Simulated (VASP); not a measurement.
# GaN in VASP: single point with PBE

Aim: the single point of GaN with PBE.

Everything below comes from runs of VASP 6.6.1. Logs are shortened: lines on timing, memory, paths and dates and some standing lists are left out, and cuts for length are marked.

**1. The cell of the first run**

The cell holds a slab with vacuum, 2 atoms: a = 3.212 Å, b = 3.212 Å, c = 28.000 Å, α = 90.00°, β = 90.00°, γ = 120.00°.

**2. Single point, PBE**

File INCAR:

```
SYSTEM = GaN
PREC = Accurate ; ENCUT = 520
EDIFF = 1E-6 ; ISMEAR = 0
SIGMA = 0.1 ; LREAL = .FALSE.
LASPH = .TRUE. ; NELM = 120
ALGO = Normal ; ISIF = 2
LWAVE = .FALSE. ; LCHARG = .TRUE.
LDIPOL = .TRUE. ; IDIPOL = 3
DIPOL = 0.5 0.5 0.500 ; GGA = PE
LELF = .TRUE. ; LVHAR = .TRUE.
LVACPOTAV = .TRUE. ; NBANDS = 16
GGA_COMPAT = .FALSE. ; NELMDL = -8
```

File KPOINTS:

```
Automatic mesh
0
G
  9 9 1
  0 0 0
```

File POSCAR:

```
GaN
1.0
    3.2121506485      0.0000000000      0.0000000000
   -1.6060753242      2.7818040624      0.0000000000
    0.0000000000      0.0000000000     28.0000000000
Ga N
1 1
Direct
    0.3333333333      0.6666666667      0.4999999723
    0.6666666667      0.3333333333      0.5000000277
```

Potentials or basis: VASP PAW PBE potentials, release 64 (Ga_d, N).

On the command line:

```console
$ cat potpaw_PBE.64/Ga_d/POTCAR potpaw_PBE.64/N/POTCAR > POTCAR
$ mpirun -np 1 vasp_std > vasp.out
```

OUTCAR:

```text
SYSTEM = GaN
   PREC = Accurate
   ENCUT = 520
   EDIFF = 1E-6
   ISMEAR = 0
   LREAL = .FALSE.
   LASPH = .TRUE.
   NELM = 120
   ISIF = 2
   GGA = PE
   NELMDL = -8

 ion  position               nearest neighbor table
   1  0.333  0.667  0.500-   2 1.85   2 1.85   2 1.85
   2  0.667  0.333  0.500-   1 1.85   1 1.85   1 1.85

  LATTYP: Found a hexagonal cell.
 ALAT       =     3.2121506485
 C/A-ratio  =     8.7169012490

  Lattice vectors:

 A1 = (   3.2121506485,   0.0000000000,   0.0000000000)
 A2 = (  -1.6060753242,   2.7818040624,   0.0000000000)
 A3 = (   0.0000000000,   0.0000000000,  28.0000000000)

Analysis of symmetry for initial positions (statically):
=====================================================================
 Subroutine PRICEL returns:
 Original cell was already a primitive cell.

 Routine SETGRP: Setting up the symmetry group for a
 hexagonal supercell.

 Subroutine GETGRP returns: Found 12 space group operations
 (whereof 12 operations were pure point group operations)
 out of a pool of 24 trial point group operations.

The static configuration has the point symmetry D_3h.

Analysis of symmetry for dynamics (positions and initial velocities):
=====================================================================
 Subroutine PRICEL returns:
 Original cell was already a primitive cell.

 Routine SETGRP: Setting up the symmetry group for a
 hexagonal supercell.

 Subroutine GETGRP returns: Found 12 space group operations
 (whereof 12 operations were pure point group operations)
 out of a pool of 24 trial point group operations.

The dynamic configuration has the point symmetry D_3h.

 Subroutine INISYM returns: Found 12 space group operations
 (whereof 12 operations are pure point group operations),
 and found     1 'primitive' translations

----------------------------------------------------------------------------------------

                                     Primitive cell

  volume of cell :     250.1961

  direct lattice vectors                    reciprocal lattice vectors
     3.212150649  0.000000000  0.000000000     0.311317902  0.179739474  0.000000000
    -1.606075324  2.781804062  0.000000000     0.000000000  0.359478949  0.000000000
     0.000000000  0.000000000 28.000000000     0.000000000  0.000000000  0.035714286

  length of vectors
     3.212150649  3.212150648 28.000000000     0.359478949  0.359478949  0.035714286

  position of ions in fractional coordinates (direct lattice)
     0.333333333  0.666666667  0.499999972
     0.666666667  0.333333333  0.500000028

  ion indices of the primitive-cell ions
   primitive index   ion index
                 1           1
                 2           2

----------------------------------------------------------------------------------------

 KPOINTS: Automatic mesh

Automatic generation of k-mesh.
 Grid dimensions read from file:
 generate k-points for:    9    9    1

 Generating k-lattice:

  Cartesian coordinates                     Fractional coordinates (reciprocal lattice)
     0.034590878  0.019971053  0.000000000     0.111111111  0.000000000  0.000000000
     0.000000000  0.039942105  0.000000000     0.000000000  0.111111111  0.000000000
     0.000000000  0.000000000  0.035714286     0.000000000  0.000000000  1.000000000

  Length of vectors
     0.039942105  0.039942105  0.035714286

  Shift w.r.t. Gamma in fractional coordinates (k-lattice)
     0.000000000  0.000000000  0.000000000

 Subroutine IBZKPT returns following result:
 ===========================================

 Found     12 irreducible k-points:

 Following reciprocal coordinates:
            Coordinates               Weight
  0.000000  0.000000  0.000000      1.000000
  0.111111  0.000000  0.000000      6.000000
  0.222222  0.000000  0.000000      6.000000
  0.333333  0.000000  0.000000      6.000000
  0.444444  0.000000  0.000000      6.000000
  0.111111  0.111111  0.000000      6.000000
  0.222222  0.111111  0.000000     12.000000
  0.333333  0.111111  0.000000     12.000000
  0.444444  0.111111  0.000000      6.000000
  0.222222  0.222222  0.000000      6.000000
  0.333333  0.222222  0.000000     12.000000
  0.333333  0.333333  0.000000      2.000000
   k-points           NKPTS =     12   k-points in BZ     NKDIM =     12   number of bands    NBANDS=     16
   number of dos      NEDOS =    301   number of ions     NIONS =      2
   total plane-waves  NPLWV = 120960
   dimension x,y,z NGX =    24 NGY =   24 NGZ =  210
   dimension x,y,z NGXF=    48 NGYF=   48 NGZF=  420
   ions per type =               1   1
   NGX,Y,Z   is equivalent  to a cutoff of  12.42, 12.42, 12.47 a.u.
   NGXF,Y,Z  is equivalent  to a cutoff of  24.84, 24.84, 24.94 a.u.
 SYSTEM =  GaN
   PREC   = accura    normal or accurate (medium, high low for compatibility)
   ISTART =      0    job   : 0-new  1-cont  2-samecut
   ICHARG =      2    charge: 1-file 2-atom 10-const
   ISPIN  =      1    spin polarized calculation?
   LNONCOLLINEAR =      F non collinear calculations
   LSORBIT =      F    spin-orbit coupling
   LASPH  =      T    aspherical Exc in radial PAW
   ENCUT  =  520.0 eV  38.22 Ry    6.18 a.u.   5.97  5.97 52.06*2*pi/ulx,y,z
   NELM   =    120;   NELMIN=  2; NELMDL= -8     # of ELM steps
   EDIFF  = 0.1E-05   stopping-criterion for ELM
   LREAL  =      F    real-space projection
   EDIFFG = 0.1E-04   stopping-criterion for IOM
   NSW    =      0    number of steps for IOM
   IBRION =     -1    ionic relax: 0-MD 1-quasi-New 2-CG
   NFREE  =      0    steps in history (QN), initial steepest desc. (CG)
   ISIF   =      2    stress and relaxation
   ISYM   =      2    0-nonsym 1-usesym 2-fastsym
   POTIM  = 0.5000    time-step for ionic-motion
   TEBEG  =    0.0;   TEEND  =   0.0 temperature during run
   PSTRESS=    0.0 pullay stress
   NELECT =      18.0000    total number of electrons
   NUPDOWN=      -1.0000    fix difference up-down
   EMIN   =  10.00;   EMAX   =-10.00  energy-range for DOS
   EFERMI =   0.00;   METHOD = LEGACY
   ISMEAR =     0;   SIGMA  =   0.10  broadening in eV -4-tet -1-fermi 0-gaus
   EFERMI_NEDOS =   21; number of points for ismear=-14 and -15
   IALGO  =     38    algorithm
   IMIX   =      4    mixing-type and parameters
     AMIX     =   0.40;   BMIX     =  1.00
     AMIX_MAG =   1.60;   BMIX_MAG =  1.00
  volume/ion in A,a.u.               =     125.10       844.20
  Fermi-wavevector in a.u.,A,eV,Ry     =   0.680883  1.286681  6.307674  0.463601
  Thomas-Fermi vector in A             =   1.759503
   LORBIT       =      0    0 simple, 1 ext, 2 COOP (PROOUT), +10 PAW based schemes
   GGA     = PE    functional components
   LHFCALC =     F    Hartree Fock is set to
   AEXX    =    0.0000 exact exchange contribution
   IVDW    =     0    specifies the selected vdW correction
   LEPSILON=     F    determine dielectric tensor
   LRPA    =     F    only Hartree local field effects (RPA)
 non-spin polarized calculation
 Gauss-broadening in eV      SIGMA  =   0.10
  energy-cutoff  :      520.00
  volume of cell :      250.20
 maximum number of plane-waves:      6804
 NGX is ok and might be reduce to    24
   NGX = 11   NGY = 11   NGZ =105

 dipolmoment           0.000000      0.000000      0.000000 electrons x Angstroem

 number of electron      17.9999988 magnetization

 dipolmoment           0.000000      0.000000     -0.000000 electrons x Angstroem

 Free energy of the ion-electron system (eV)
  ---------------------------------------------------
  ext. energy  EPLUGINS =         0.00000000
  ---------------------------------------------------
  free energy    TOTEN  =       -11.45443286 eV

  energy without entropy =      -11.45443286  energy(sigma->0) =      -11.45443286

 E-fermi :  -3.8856     XC(G=0):  -1.5874

 val. band max:       -4.3605387311   @ k =   0.3333   0.3333   0.0000
 cond. band min:      -2.2050769962   @ k =   0.0000   0.0000   0.0000
 fundamental gap:      2.1554617348
 Fermi energy:        -3.8855853623

 k-point     1 :       0.0000    0.0000    0.0000
  band No.  band energies     occupation
      1     -19.6231      2.00000
      2     -17.7238      2.00000
      3     -17.7238      2.00000
      4     -17.4874      2.00000
      5     -17.4874      2.00000
      6     -16.8155      2.00000
[... 8 lines left out ...]
     15       1.8573      0.00000
     16       2.1143      0.00000

 k-point     2 :       0.1111    0.0000    0.0000
  band No.  band energies     occupation
      1     -19.5320      2.00000
      2     -17.7300      2.00000
      3     -17.6898      2.00000
      4     -17.5021      2.00000
      5     -17.4896      2.00000
      6     -16.7476      2.00000
[... 8 lines left out ...]
     15       2.1210      0.00000
     16       2.2901      0.00000

 k-point     3 :       0.2222    0.0000    0.0000
  band No.  band energies     occupation
      1     -19.3151      2.00000
      2     -17.7280      2.00000
      3     -17.6017      2.00000
      4     -17.5385      2.00000
      5     -17.4950      2.00000
      6     -16.5275      2.00000
[... 8 lines left out ...]
     15       2.7762      0.00000
     16       2.8443      0.00000

 k-point     4 :       0.3333    0.0000    0.0000
  band No.  band energies     occupation
      1     -19.1081      2.00000
      2     -17.6947      2.00000
      3     -17.5784      2.00000
      4     -17.5012      2.00000
      5     -17.4974      2.00000
      6     -16.1318      2.00000
[... 8 lines left out ...]
     15       3.6780      0.00000
     16       3.8142      0.00000
[... 96 lines left out ...]
 k-point    10 :       0.2222    0.2222    0.0000
  band No.  band energies     occupation
      1     -19.0177      2.00000
      2     -17.7179      2.00000
      3     -17.5826      2.00000
      4     -17.5168      2.00000
      5     -17.4575      2.00000
      6     -15.8537      2.00000
[... 8 lines left out ...]
     15       4.3200      0.00000
     16       4.3892      0.00000

 k-point    11 :       0.3333    0.2222    0.0000
  band No.  band energies     occupation
      1     -18.9350      2.00000
      2     -17.7014      2.00000
      3     -17.5936      2.00000
      4     -17.5282      2.00000
      5     -17.4265      2.00000
      6     -15.4507      2.00000
[... 8 lines left out ...]
     15       5.6353      0.00000
     16       5.6895      0.00000

 k-point    12 :       0.3333    0.3333    0.0000
  band No.  band energies     occupation
      1     -18.9016      2.00000
      2     -17.7069      2.00000
      3     -17.5900      2.00000
      4     -17.5394      2.00000
      5     -17.4245      2.00000
      6     -15.2774      2.00000
[... 8 lines left out ...]
     15       6.7535      0.00000
     16       7.1388      0.00000

------------------------ aborting loop because EDIFF is reached ----------------------------------------

  FORCE on cell =-STRESS in cart. coord.  units (eV):
  Direction    XX          YY          ZZ          XY          YZ          ZX
  --------------------------------------------------------------------------------------
  -------------------------------------------------------------------------------------
  Total       -0.0550309     -0.0550309     -0.0105731     -0.0000000      0.0000000      0.0000000
  in kB       -0.3524006     -0.3524006     -0.0677070     -0.0000000      0.0000000      0.0000000
  external PRESSURE =      -0.2575027 kB  Pullay stress =       0.0000000 kB

 VOLUME and BASIS-vectors are now :
 -----------------------------------------------------------------------------
  energy-cutoff  :      520.00
  volume of cell :      250.20
      direct lattice vectors                 reciprocal lattice vectors
     3.212150649  0.000000000  0.000000000     0.311317902  0.179739474  0.000000000
    -1.606075324  2.781804062  0.000000000     0.000000000  0.359478949  0.000000000
     0.000000000  0.000000000 28.000000000     0.000000000  0.000000000  0.035714286

 POSITION                                       TOTAL-FORCE (eV/Angst)
 -----------------------------------------------------------------------------------
     -0.00000      1.85454     14.00000         0.000000      0.000000      0.000000
      1.60608      0.92727     14.00000         0.000000     -0.000000      0.000000
 -----------------------------------------------------------------------------------
    total drift:                                0.000006     -0.000004     -0.000401

  FREE ENERGIE OF THE ION-ELECTRON SYSTEM (eV)
  ---------------------------------------------------
  free  energy   TOTEN  =       -11.4544328642 eV

  energy  without entropy=      -11.4544328642  energy(sigma->0) =      -11.45443286

 vacuum level on the upper side and lower side of the slab         0.937         0.937
```

Run time: 1.7 min. Hardware: 1 thread of Intel Xeon 8481C, shared host; peak memory 0.35 GiB.

Results:

```yaml
Free_energy: -11.4544 eV
Band_gap_on_the_k_mesh: 2.16 eV (least direct gap 2.47 eV)
```

Levels at points of the mesh, in eV from the valence-band top:
```tsv
k point	band 5	band 6	band 7	band 8	band 9	band 10	band 11	band 12	band 13	band 14
(0.00, 0.00, 0.00)	-13.13	-12.46	-2.57	-0.31	-0.31	2.16	4.77	5.12	5.40	5.61
```
